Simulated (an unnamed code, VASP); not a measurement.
Two plane-wave programs on MgS

```
Mg S
1.0
     4.07046    0.00000    0.00000
     0.00000    5.75650    0.00000
     0.00000    0.00000    3.85572
Mg S
2 2
Direct
  0.00000 0.00474 0.00000
  0.50000 0.50474 0.50000
  0.50000 0.24526 0.00000
  0.00000 0.74526 0.50000
```

Alike in both runs: task single point; functional LDA; k mesh 6 × 4 × 6; occupations gaussian, width 0.02 eV; no spin polarisation.

|  | VASP | unnamed code |
| --- | --- | --- |
| version | VASP 6.6.1 | unnamed code |
| potentials or method | VASP PAW LDA potentials, release 64 (Mg, S), cutoff 600 eV | scalar-relativistic, plane waves, PAW |
| valence electrons in the cell | 16 | 32 |

```tsv
	VASP	unnamed code	unnamed code less VASP
gap on the k mesh at the Fermi level (eV)	2.98	2.97	-0.010
least direct gap on the mesh (eV)	2.98	2.97	-0.010
pressure (GPa)	-2.2	-1.9	+0.32
```

LDA's correlation is that of Perdew and Zunger in VASP and of Perdew and Wang (1992) in the unnamed code. VASP's potentials hold 16 valence electrons a cell and the unnamed code's 32, so a difference there can come from the potentials and not from the codes.

Run times:

|  | VASP | unnamed code |
| --- | --- | --- |
| wall time | not given | 5.7 s |
| run on | 1 core | 4 threads |
| processor | Intel Xeon 8259CL | AMD EPYC 7R43 (Zen 3) |
| launch command | `mpirun -np 1 vasp_std > vasp.out` | `dft run input.yaml --threads 4 --pin off --max-ram 12288MiB --backend cpu --events-out ev --progress --plain --runs-dir out` |

Each time is that of a single run on a shared host, so it is rough. A time includes anything else that the run computed. The unnamed code was a development build.
